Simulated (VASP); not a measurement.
A run of VASP 6.6.1 is set up as follows.

Contents of INCAR:

```
SYSTEM = I
  ALGO = Normal
  EDIFF = 1E-7
  ENCUT = 520
  GGA = PE
  ISIF = 2
  ISMEAR = -1
  LASPH = .True.
  LCHARG = .True.
  LELF = .True.
  LREAL = .False.
  LVHAR = .True.
  LWAVE = .False.
  NBANDS = 10
  NELM = 60
  PREC = Accurate
  SIGMA = 0.08
```

File KPOINTS:

```
k-points
0
Gamma
  14 14 14
  0 0 0
```

The input POSCAR:

```
I
1.0
    0.0000000000      2.5479550714      2.5479550714
    2.5479550714      0.0000000000      2.5479550714
    2.5479550714      2.5479550714      0.0000000000
I
1
Direct
    0.0000000000      0.0000000000      0.0000000000
```

Potentials or basis: VASP PAW PBE potentials, release 64 (I).

Run with:

```console
$ cat potpaw_PBE.64/I/POTCAR > POTCAR
$ mpirun -np 1 vasp_std > vasp.out
```

**Question.** Estimate the pressure.

**Answer.** 1.7 GPa.

Caveat: an odd number of electrons without spin polarisation forces a metal; a magnetic or distorted state may lie lower.

The PBE single point behind this took 34 s of wall time on one MPI rank of Intel Xeon Platinum 8375C (Ice Lake). The host was shared with other jobs.
